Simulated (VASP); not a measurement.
# Cu3N (Pm-3m) in VASP: further runs

Runs on Cu3N. Level: PBE. Tasks: single point.

Program: VASP 6.6.1. These are calculated values, not measurements. Logs are shortened: lines on timing, memory, paths and dates and some standing lists are left out, and cuts for length are marked.

## Step 1: The cell of the first run

It takes space group Pm-3m (No. 221, cubic). The conventional cell has a = 3.612 Å, b = 3.612 Å, c = 3.612 Å, α = 90.00°, β = 90.00°, γ = 90.00°. Cu (site symmetry 4/mmm) has 2 N at 1.81 Å within 2.4 Å. N (site symmetry m-3m) has 6 Cu at 1.81 Å within 2.4 Å.

## Step 2: Single point, PBE

Contents of INCAR:

```
SYSTEM = Cu3N
PREC     = Accurate       ! precision mode
ENCUT    = 600            ! plane-wave cutoff, eV
EDIFF    = 1E-6           ! SCF threshold, eV
ISMEAR   = -1             ! smearing method
SIGMA    = 0.05           ! smearing width, eV
LREAL    = .FALSE.        ! projectors in reciprocal space
LASPH    = .TRUE.         ! aspherical terms in the spheres
NELM     = 120            ! most SCF steps
ALGO     = Normal         ! electronic algorithm
ISIF     = 2              ! what is computed and relaxed
LWAVE    = .FALSE.        ! write WAVECAR
LCHARG   = .FALSE.        ! write CHGCAR
GGA      = PE             ! functional
NBANDS   = 27             ! bands
GGA_COMPAT= .FALSE.
```

Contents of KPOINTS:

```
regular mesh
0
G
  5 5 5
  0 0 0
```

Contents of POSCAR:

```
Cu3N
1.0
    3.6123185505      0.0000000000      0.0000000000
    0.0000000000      3.6123185505      0.0000000000
    0.0000000000      0.0000000000      3.6123185505
Cu N
3 1
Direct
    0.0000000000      0.0000000000      0.5000000000
    0.0000000000      0.5000000000      0.0000000000
    0.5000000000      0.0000000000      0.0000000000
    0.0000000000      0.0000000000      0.0000000000
```

Potentials or basis: VASP PAW PBE potentials, release 64 (Cu, N).

Run with:

```
> cat potpaw_PBE.64/Cu/POTCAR potpaw_PBE.64/N/POTCAR > POTCAR
> mpirun -np 1 vasp_std > vasp.out
```

OUTCAR:

```text
SYSTEM = Cu3N
   PREC = Accurate
   ENCUT = 600
   EDIFF = 1E-6
   ISMEAR = -1
   LREAL = .FALSE.
   LASPH = .TRUE.
   NELM = 120
   ISIF = 2
   GGA = PE

 ion  position               nearest neighbor table
   1  0.000  0.000  0.500-   4 1.81   4 1.81   2 2.55   2 2.55   3 2.55   3 2.55   2 2.55   2 2.55
                             3 2.55   3 2.55
   2  0.000  0.500  0.000-   4 1.81   4 1.81   1 2.55   1 2.55   1 2.55   3 2.55   3 2.55   1 2.55
                             3 2.55   3 2.55
   3  0.500  0.000  0.000-   4 1.81   4 1.81   1 2.55   1 2.55   2 2.55   1 2.55   2 2.55   2 2.55
                             1 2.55   2 2.55
   4  0.000  0.000  0.000-   1 1.81   2 1.81   3 1.81   1 1.81   2 1.81   3 1.81

  LATTYP: Found a simple cubic cell.
 ALAT       =     3.6123185505

  Lattice vectors:

 A1 = (   3.6123185505,   0.0000000000,   0.0000000000)
 A2 = (   0.0000000000,   3.6123185505,   0.0000000000)
 A3 = (   0.0000000000,   0.0000000000,   3.6123185505)

Analysis of symmetry for initial positions (statically):
=====================================================================
 Subroutine PRICEL returns:
 Original cell was already a primitive cell.

 Routine SETGRP: Setting up the symmetry group for a
 simple cubic supercell.

 Subroutine GETGRP returns: Found 48 space group operations
 (whereof 48 operations were pure point group operations)
 out of a pool of 48 trial point group operations.

The static configuration has the point symmetry O_h .

Analysis of symmetry for dynamics (positions and initial velocities):
=====================================================================
 Subroutine PRICEL returns:
 Original cell was already a primitive cell.

 Routine SETGRP: Setting up the symmetry group for a
 simple cubic supercell.

 Subroutine GETGRP returns: Found 48 space group operations
 (whereof 48 operations were pure point group operations)
 out of a pool of 48 trial point group operations.

The dynamic configuration has the point symmetry O_h .

 Subroutine INISYM returns: Found 48 space group operations
 (whereof 48 operations are pure point group operations),
 and found     1 'primitive' translations

----------------------------------------------------------------------------------------

                                     Primitive cell

  volume of cell :      47.1366

[... 74 lines left out ...]
   LASPH  =      T    aspherical Exc in radial PAW
   ENCUT  =  600.0 eV  44.10 Ry    6.64 a.u.   7.21  7.21  7.21*2*pi/ulx,y,z
   NELM   =    120;   NELMIN=  2; NELMDL= -5     # of ELM steps
   EDIFF  = 0.1E-05   stopping-criterion for ELM
   LREAL  =      F    real-space projection
   EDIFFG = 0.1E-04   stopping-criterion for IOM
   NSW    =      0    number of steps for IOM
   IBRION =     -1    ionic relax: 0-MD 1-quasi-New 2-CG
   NFREE  =      0    steps in history (QN), initial steepest desc. (CG)
   ISIF   =      2    stress and relaxation
   ISYM   =      2    0-nonsym 1-usesym 2-fastsym
   POTIM  = 0.5000    time-step for ionic-motion
   TEBEG  =    0.0;   TEEND  =   0.0 temperature during run
   PSTRESS=    0.0 pullay stress
   NELECT =      38.0000    total number of electrons
   NUPDOWN=      -1.0000    fix difference up-down
   EMIN   =  10.00;   EMAX   =-10.00  energy-range for DOS
   EFERMI =   0.00;   METHOD = LEGACY
   ISMEAR =    -1;   SIGMA  =   0.05  broadening in eV -4-tet -1-fermi 0-gaus
   EFERMI_NEDOS =   21; number of points for ismear=-14 and -15
   IALGO  =     38    algorithm
   IMIX   =      4    mixing-type and parameters
     AMIX     =   0.40;   BMIX     =  1.00
     AMIX_MAG =   1.60;   BMIX_MAG =  1.00
  volume/ion in A,a.u.               =      11.78        79.52
  Fermi-wavevector in a.u.,A,eV,Ry     =   1.523643  2.879268 31.585776  2.321489
  Thomas-Fermi vector in A             =   2.632059
   LORBIT       =      0    0 simple, 1 ext, 2 COOP (PROOUT), +10 PAW based schemes
   GGA     = PE    functional components
   LHFCALC =     F    Hartree Fock is set to
   AEXX    =    0.0000 exact exchange contribution
   IVDW    =     0    specifies the selected vdW correction
   LEPSILON=     F    determine dielectric tensor
   LRPA    =     F    only Hartree local field effects (RPA)
 non-spin polarized calculation
  energy-cutoff  :      600.00
  volume of cell :       47.14
 maximum number of plane-waves:      1594
 NGX is ok and might be reduce to    30
   NGX = 15   NGY = 15   NGZ = 15

 number of electron      37.9999980 magnetization

 Free energy of the ion-electron system (eV)
  ---------------------------------------------------
  ext. energy  EPLUGINS =         0.00000000
  ---------------------------------------------------
  free energy    TOTEN  =       -17.66158112 eV

  energy without entropy =      -17.66158056  energy(sigma->0) =      -17.66158084

 E-fermi :   7.0040     XC(G=0): -11.6696

 val. band max:        6.3219140542   @ k =   0.4000   0.4000   0.4000
 cond. band min:       7.6608554225   @ k =   0.4000   0.4000   0.0000
 fundamental gap:      1.3389413683
 Fermi energy:         7.0039870491

 k-point     1 :       0.0000    0.0000    0.0000
  band No.  band energies     occupation
      1     -11.6429      2.00000
      2       0.4168      2.00000
      3       1.0534      2.00000
      4       1.0534      2.00000
      5       1.0534      2.00000
      6       1.9283      2.00000
[... 289 lines left out ...]
     26      15.6187      0.00000
     27      20.3146      0.00000

------------------------ aborting loop because EDIFF is reached ----------------------------------------

  FORCE on cell =-STRESS in cart. coord.  units (eV):
  Direction    XX          YY          ZZ          XY          YZ          ZX
  --------------------------------------------------------------------------------------
  -------------------------------------------------------------------------------------
  Total        9.0765320      9.0765320      9.0765320     -0.0000000     -0.0000000      0.0000000
  in kB      308.5122428    308.5122428    308.5122428     -0.0000000     -0.0000000      0.0000000
  external PRESSURE =     308.5122428 kB  Pullay stress =       0.0000000 kB

 VOLUME and BASIS-vectors are now :
 -----------------------------------------------------------------------------
  energy-cutoff  :      600.00
  volume of cell :       47.14
      direct lattice vectors                 reciprocal lattice vectors
     3.612318550  0.000000000  0.000000000     0.276830514  0.000000000  0.000000000
     0.000000000  3.612318550  0.000000000     0.000000000  0.276830514  0.000000000
     0.000000000  0.000000000  3.612318550     0.000000000  0.000000000  0.276830514

 POSITION                                       TOTAL-FORCE (eV/Angst)
 -----------------------------------------------------------------------------------
      0.00000      0.00000      1.80616         0.000000      0.000000      0.000000
      0.00000      1.80616      0.00000         0.000000      0.000000      0.000000
      1.80616      0.00000      0.00000         0.000000      0.000000      0.000000
      0.00000      0.00000      0.00000         0.000000      0.000000      0.000000
 -----------------------------------------------------------------------------------
    total drift:                                0.000000      0.000000      0.000000

  FREE ENERGIE OF THE ION-ELECTRON SYSTEM (eV)
  ---------------------------------------------------
  free  energy   TOTEN  =       -17.6615811205 eV

  energy  without entropy=      -17.6615805566  energy(sigma->0) =      -17.66158084
```

OSZICAR:

```text
N       E                     dE             d eps       ncg     rms          rms(c)
DAV:   1     0.310697629864E+03    0.31070E+03   -0.19524E+04   572   0.266E+03
DAV:   2     0.140836285468E+02   -0.29661E+03   -0.28315E+03   540   0.398E+02
DAV:   3    -0.214244000115E+02   -0.35508E+02   -0.34096E+02   677   0.170E+02
DAV:   4    -0.228596958642E+02   -0.14353E+01   -0.14249E+01   737   0.369E+01
DAV:   5    -0.228788412967E+02   -0.19145E-01   -0.19142E-01   738   0.410E+00    0.165E+01
DAV:   6    -0.194745623385E+02    0.34043E+01   -0.33532E+01   700   0.137E+02    0.871E+00
DAV:   7    -0.176987980262E+02    0.17758E+01   -0.87514E+00   672   0.715E+01    0.280E+00
DAV:   8    -0.176958467187E+02    0.29513E-02   -0.42443E-01   606   0.509E+00    0.175E+00
DAV:   9    -0.176618519799E+02    0.33995E-01   -0.25210E-02   828   0.299E+00    0.196E-01
DAV:  10    -0.176616143690E+02    0.23761E-03   -0.35030E-03   744   0.694E-01    0.799E-02
DAV:  11    -0.176616025293E+02    0.11840E-04   -0.79453E-04   790   0.337E-01    0.538E-02
DAV:  12    -0.176615815703E+02    0.20959E-04   -0.12657E-04   863   0.134E-01    0.111E-02
DAV:  13    -0.176615806525E+02    0.91779E-06   -0.23504E-05   710   0.591E-02    0.375E-03
DAV:  14    -0.176615811205E+02   -0.46800E-06   -0.90736E-07   404   0.110E-02
   1 F= -.17661581E+02 E0= -.17661581E+02  d E =-.563833E-06
```

stdout:

```text
POSCAR found type information on POSCAR CuN
 POSCAR found :  2 types and       4 ions
 scaLAPACK will be used
 LDA part: xc-table for (Slater+PW92), standard interpolation
 POSCAR, INCAR and KPOINTS ok, starting setup
 FFT: planning ... GRIDC
 FFT: planning ... GRID_SOFT
 FFT: planning ... GRID
 WAVECAR not read
 entering main loop
```

Run time: 35 s. Hardware: 1 thread of Intel Xeon 8259CL, shared host; peak memory 0.17 GiB.

Results:

| Item | Value |
| --- | --- |
| Free energy | -17.6616 eV |
| Pressure | 30.9 GPa |
| Band gap on the k mesh | 1.34 eV (least direct gap 1.66 eV) |

Levels at points of the mesh, in eV from the valence-band top:
```tsv
k point	band 16	band 17	band 18	band 19	band 20	band 21	band 22	band 23
(0.00, 0.00, 0.00)	-1.76	-1.76	-1.76	-1.68	2.03	6.51	6.51	7.37
```

Caveat: the cell stands under pressure; an odd mesh through Γ misses points on the zone boundary, where band edges can lie.

## Step 3: Single point, PBE

This run uses another cell than the first one, of 12.32 Å³/atom.

Contents of INCAR:

```
SYSTEM = Cu3N
  PREC = Accurate
  ENCUT = 600
  EDIFF = 1E-6
  ISMEAR = -1
  SIGMA = 0.05
  LREAL = .False.
  LASPH = .True.
  NELM = 120
  ALGO = Normal
  ISIF = 2
  LWAVE = .False.
  LCHARG = .False.
  GGA = PE
  NBANDS = 27
  GGA_COMPAT = .False.
```

Contents of KPOINTS:

```
regular mesh
0
Gamma
  5 5 5
  0 0 0
```

Contents of POSCAR:

```
Cu3N
1.0
    3.6663913507      0.0000000000      0.0000000000
    0.0000000000      3.6663913507      0.0000000000
    0.0000000000      0.0000000000      3.6663913507
Cu N
3 1
Direct
    0.0000000000      0.0000000000      0.5000000000
    0.0000000000      0.5000000000      0.0000000000
    0.5000000000      0.0000000000      0.0000000000
    0.0000000000      0.0000000000      0.0000000000
```

Potentials or basis: VASP PAW PBE potentials, release 64 (Cu, N).

Run with:

```
> cat potpaw_PBE.64/Cu/POTCAR potpaw_PBE.64/N/POTCAR > POTCAR
> mpirun -np 1 vasp_std > vasp.out
```

Wall time 39 s (1 thread of Intel Xeon 8259CL, shared host); peak memory 0.16 GiB.

It converged, with:

```yaml
Free_energy: -18.0059 eV
Pressure: 20.8 GPa
Band_gap_on_the_k_mesh: 1.37 eV (least direct gap 1.70 eV)
```

Levels at points of the mesh, in eV from the valence-band top:
```csv
k point,band 15,band 16,band 17,band 18,band 19,band 20,band 21,band 22,band 23,band 24
"(0.00, 0.00, 0.00)",-2.29,-1.68,-1.68,-1.68,-1.61,1.83,6.27,6.27,7.26,7.26
```

Caveat: the cell stands under pressure; an odd mesh through Γ misses points on the zone boundary, where band edges can lie. Expect the measured gap to be larger: semilocal functionals such as PBE lack the derivative discontinuity.

## Step 4: Single point, PBE

This run uses another cell than the first one, of 13.46 Å³/atom.

Contents of INCAR:

```
SYSTEM = Cu3N
PREC = Accurate
ENCUT = 600
EDIFF = 1E-6
ISMEAR = -1
SIGMA = 0.05
LREAL = .FALSE.
LASPH = .TRUE.
NELM = 120
ALGO = Normal
ISIF = 2
LWAVE = .FALSE.
LCHARG = .FALSE.
GGA = PE
NBANDS = 27
GGA_COMPAT = .FALSE.
```

Contents of KPOINTS:

```
Automatic mesh
0
G
  5 5 5
  0 0 0
```

Contents of POSCAR:

```
Cu3N
1.0
    3.7758684710      0.0000000000      0.0000000000
    0.0000000000      3.7758684710      0.0000000000
    0.0000000000      0.0000000000      3.7758684710
Cu N
3 1
Direct
    0.0000000000      0.0000000000      0.5000000000
    0.0000000000      0.5000000000      0.0000000000
    0.5000000000      0.0000000000      0.0000000000
    0.0000000000      0.0000000000      0.0000000000
```

Run with:

```
> cat potpaw_PBE.64/Cu/POTCAR potpaw_PBE.64/N/POTCAR > POTCAR
> mpirun -np 1 vasp_std > vasp.out
```

Run time: 27 s. Hardware: 1 thread of Intel Xeon 8259CL, shared host; peak memory 0.17 GiB.

Results (log left out):

| Property | Result |
| --- | --- |
| Free energy | -18.3655 eV |
| Pressure | 5.7 GPa |
| Band gap on the k mesh | 1.45 eV (least direct gap 1.78 eV) |

Levels at points of the mesh, in eV from the valence-band top:
| k point | band 15 | band 16 | band 17 | band 18 | band 19 | band 20 | band 21 | band 22 | band 23 | band 24 |
| --- | --- | --- | --- | --- | --- | --- | --- | --- | --- | --- |
| (0.00, 0.00, 0.00) | -2.06 | -1.52 | -1.52 | -1.52 | -1.47 | 1.47 | 5.80 | 5.80 | 7.05 | 7.05 |

Caveat: the cell stands under pressure; an odd mesh through Γ misses points on the zone boundary, where band edges can lie.

## Step 5: Single point, PBE

This run uses another cell than the first one, of 13.02 Å³/atom.

Contents of INCAR:

```
SYSTEM = Cu3N
  ALGO = Normal
  EDIFF = 1E-6
  ENCUT = 600
  GGA = PE
  GGA_COMPAT = .FALSE.
  ISIF = 2
  ISMEAR = -1
  LASPH = .TRUE.
  LCHARG = .TRUE.
  LELF = .TRUE.
  LREAL = .FALSE.
  LVHAR = .TRUE.
  LWAVE = .FALSE.
  NBANDS = 27
  NELM = 120
  PREC = Accurate
  SIGMA = 0.05
```

Contents of KPOINTS:

```
k-points
0
G
  5 5 5
  0 0 0
```

Contents of POSCAR:

```
Cu3N
1.0
    3.7340145560      0.0000000000      0.0000000000
    0.0000000000      3.7340145560      0.0000000000
    0.0000000000      0.0000000000      3.7340145560
Cu N
3 1
Direct
    0.0000000000      0.0000000000      0.5000000000
    0.0000000000      0.5000000000      0.0000000000
    0.5000000000      0.0000000000      0.0000000000
    0.0000000000      0.0000000000      0.0000000000
```

Run with:

```
> cat potpaw_PBE.64/Cu/POTCAR potpaw_PBE.64/N/POTCAR > POTCAR
> mpirun -np 1 vasp_std > vasp.out
```

It took 34 s on 1 thread of Intel Xeon 8259CL, shared host; peak memory 0.17 GiB.

The run converged. Its results:

- Free energy: -18.2757 eV
- Pressure: 10.8 GPa
- Band gap on the k mesh: 1.42 eV (least direct gap 1.75 eV)

Levels at points of the mesh, in eV from the valence-band top:
| k point | band 16 | band 17 | band 18 | band 19 | band 20 | band 21 | band 22 | band 23 |
| --- | --- | --- | --- | --- | --- | --- | --- | --- |
| (0.00, 0.00, 0.00) | -1.58 | -1.58 | -1.58 | -1.52 | 1.60 | 5.97 | 5.97 | 7.13 |

Caveat: the cell stands under pressure; an odd mesh through Γ misses points on the zone boundary, where band edges can lie.

(Part 1 of 2 ends here.)
